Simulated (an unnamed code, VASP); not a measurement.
One calculation of Mg2CdTe4, two programs

Contents of INCAR:

```
  PREC = Accurate
  ENCUT = 600
  EDIFF = 1E-6
  ISMEAR = -1
  SIGMA = 0.0791
  LREAL = F
  LASPH = T
  NELM = 120
  ALGO = Normal
  ISIF = 2
  LWAVE = F
  LCHARG = F
  GGA = PE
  NBANDS = 29
  GGA_COMPAT = F
```

File KPOINTS:

```
regular mesh
0
Gamma
  5 5 5
```

POSCAR

```
Mg2CdTe4
1.0
    0.0000000000      6.0459680000      0.0000000000
    6.0459680000      0.0000000000      0.0000000000
    3.0229840000      3.0229840000     -6.1405150000
Te Cd Mg
4 1 2
Direct
    0.3750000000      0.3750000000      0.7500000000
    0.6250000000      0.1250000000      0.2500000000
    0.8750000000      0.8750000000      0.7500000000
    0.1250000000      0.6250000000      0.2500000000
    0.0000000000      0.0000000000      0.0000000000
    0.7500000000      0.2500000000      0.5000000000
    0.5000000000      0.5000000000      0.0000000000
```

Input for the unnamed code:

```yaml
crystal:
  lattice:
    - [0.0, 6.045968, 0.0]
    - [6.045968, 0.0, 0.0]
    - [3.022984, 3.022984, -6.140515]
  atoms:
    - { symbol: Te, position: [0.375, 0.375, 0.75] }
    - { symbol: Te, position: [0.625, 0.125, 0.25] }
    - { symbol: Te, position: [0.875, 0.875, 0.75] }
    - { symbol: Te, position: [0.125, 0.625, 0.25] }
    - { symbol: Cd, position: [0.0, 0.0, 0.0] }
    - { symbol: Mg, position: [0.75, 0.25, 0.5] }
    - { symbol: Mg, position: [0.5, 0.5, 0.0] }
  symmetry: { tolerance: 0.0003 }
kpoints:
  mp_grid: { grid: [5, 5, 5], shift: [0, 0, 0] }
magnetization:
  spin_polarized: false
scf:
  occupations: { method: fermi_dirac, width: 0.0791 }
hamiltonian:
  pseudopotentials: { kind: paw }
  xc: pbe
basis:
  ecutwfc: "800 eV"
output:
  forces: true
  stress: true
  eigenvalues: true
  write_density: true
  write_potential: true
  elf: true
  volumetric_format: npy
```

Alike in both runs: task single point; functional PBE; k mesh 5 × 5 × 5; occupations fermi-dirac, width 0.0791 eV; no spin polarisation.

```csv
,VASP,unnamed code
version,VASP 6.6.1,unnamed code
potentials or method,"VASP PAW PBE potentials, release 64 (Te, Cd, Mg), cutoff 600 eV",PAW plane waves
valence electrons in the cell,40,104
```

|  | VASP | unnamed code | unnamed code less VASP |
| --- | --- | --- | --- |
| gap on the k mesh at the Fermi level (eV) | none | none | - |
| pressure (GPa) | 8.0 | 7.9 | -0.09 |
| traceless stress, the component that is largest in VASP (GPa) | 0.54 | 0.54 | -0.003 |
| rms of the force components (eV/Å) | 0.561 | 0.552 | -0.0088 |

Atom by atom the forces differ by 0.012 eV/Å (rms over components). A gap of «none» marks a metal or a gap that the smearing closes. VASP's potentials hold 40 valence electrons a cell and the unnamed code's 104, so a difference there can come from the potentials and not from the codes.

Neither program's run includes spin-orbit coupling.

How long it took:

- unnamed code: 58 s of wall time on 1 thread of an Intel Xeon Platinum 8559C (Emerald Rapids), started by `dft run input.yaml --threads 1 --pin off --max-ram 2560MiB --backend cpu --events-out ev --progress --plain --runs-dir out`.

Each run was timed once on a shared host, so it is rough. A time includes anything else that the run computed. The unnamed code was a development build. These times show the scale of the cost.
